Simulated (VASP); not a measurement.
MgSe:

```
Mg Se
1.0
     0.00000    3.06275    3.06275
     3.06275    0.00000    3.06275
     3.06275    3.06275    0.00000
Mg Se
1 1
Cartesian
  0.0000 0.0000 0.0000
  1.5314 1.5314 1.5314
```

This cell differs from its parent crystal: strain +3.0%.

Base run:

* Program: VASP 6.6.1
* Functional: r2SCAN
* Potentials or basis: VASP PAW PBE potentials, release 64 (Mg, Se)
* Cutoff: 660 eV
* k mesh: 8 × 8 × 8
* Occupations: gaussian, width 0.01 eV
* Spin: no spin polarisation

Its results: band gap on the k mesh 2.92 eV, direct; pressure -3.9 GPa.

The run is repeated on the same cell with these changes: functional from r2SCAN to PBE; cutoff from 660 eV to 600 eV; occupations from gaussian, width 0.01 eV to fermi-dirac, width 0.02 eV. What comes out?

Band gap on the k mesh 2.27 eV, direct; pressure -2.6 GPa.

Caveats: the PAW data sets were made with another functional, which shifts forces and pressure a little (some runs).

Wall time of the runs with 2 atoms in the input: PBE single point, 16 s; r2SCAN single point, 50 s. They ran on one MPI rank of Intel Xeon Platinum 8375C (Ice Lake). The times give a sense of scale, and aren't a controlled comparison. The hosts were shared with other jobs.
